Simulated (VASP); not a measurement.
Runs of VASP 6.6.1 on GaN. The structure is that of space group Pmm2 (No. 25), or close to it. The cells are those of the table. 

| cell | gap on the mesh (eV) | pressure (GPa) | largest force (eV/Å) |
| --- | --- | --- | --- |
| a = 3.180, b = 3.180, c = 14.996 Å, 8 atoms | 0.03 | -0.3 | 1.83 |
| a = 3.180, b = 3.180, c = 10.496 Å, 8 atoms | none | (a) | 2.05 |
| a = 3.180, b = 3.180, c = 10.996 Å, 8 atoms | none | -1.3 | 1.95 |
| a = 3.180, b = 3.180, c = 11.996 Å, 8 atoms | (b) | -0.5 | 1.81 |
| a = 3.180, b = 3.180, c = 9.996 Å, 8 atoms | none | -4.7 | 3.73 |

Alike in all rows: task single point; level r2SCAN; potentials or basis VASP PAW PBE potentials, release 64 (Ga_d, N); no spin polarisation; k mesh 8 × 8 × 3; cutoff (eV) 520; smearing gaussian 0.05 eV.

**Question.** Estimate the missing entries.

**Answer.** (a) -2.6; (b) 0.08.

Caveats: the PAW data sets were made with another functional, which shifts forces and pressure a little; semilocal functionals underestimate gaps, so a narrow gap can read as zero (at least some runs); an odd mesh through Γ misses points on the zone boundary, where band edges can lie (at least some runs); the cell stands under tension (at least some runs).

A k mesh can miss the band edges, and the runs leave out spin-orbit coupling on Ga.

A gap of «none» marks levels without a gap at the run's occupations.

Timing: 5 timed runs behind this (r2SCAN single point; inputs of 8 atoms) needed 9.7 to 19 min of wall time each (median 10 min), on one MPI rank of various Intel Xeon processors. Launch command: `mpirun -np 1 vasp_std > vasp.out`. The hosts were shared with other jobs.
